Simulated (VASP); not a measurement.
# Cd: single point with HSE06

Crystal: Cd.

```
CELL_PARAMETERS angstrom
-1.78432 1.78432 1.78432
1.78432 -1.78432 1.78432
1.78432 1.78432 -1.78432
ATOMIC_POSITIONS crystal
Cd 0.00000 0.00000 0.00000
```

This isn't the form of Cd at room conditions, which is hcp.

| Quantity | Value |
| --- | --- |
| Program | VASP 6.6.1 |
| Task | single point |
| Functional | HSE06 |
| Potentials or basis | VASP PAW PBE potentials, release 64 (Cd) |
| Cutoff | 520 eV |
| k mesh | 6 × 6 × 6 |
| Occupations | fermi-dirac, width 0.05 eV |
| Spin | no spin polarisation |

| Item | Value |
| --- | --- |
| Pressure | -0.2 GPa |
| Band gap on the k mesh | zero (bands 6 and 7 overlap by 4.84 eV) |

Levels at points of the mesh, in eV from the Fermi level:
```csv
k point,band 2,band 3,band 4,band 5,band 6,band 7,band 8,band 9,band 10,band 11
"(0.00, 0.00, 0.00)",-11.05,-11.05,-10.43,-10.43,-9.82,15.96,15.96,15.96,16.96,16.96
"(0.50, 0.00, 0.00)",-11.35,-10.46,-10.41,-9.99,-2.42,-1.12,9.91,10.50,14.02,14.73
"(0.50, 0.50, 0.50)",-11.51,-10.09,-10.09,-10.09,3.72,3.72,3.72,6.30,8.19,8.19
```

Wall time 6.6 min on 1 thread of Intel(R) Xeon(R) Platinum 8488C (Sapphire Rapids), with other jobs on the host, peak memory 0.24 GiB.

Caveat: the k points lie up to 0.41 Å⁻¹ apart, too coarse for converged energies and pressures of a metal; the PAW data sets were made with another functional, which shifts forces and pressure a little.
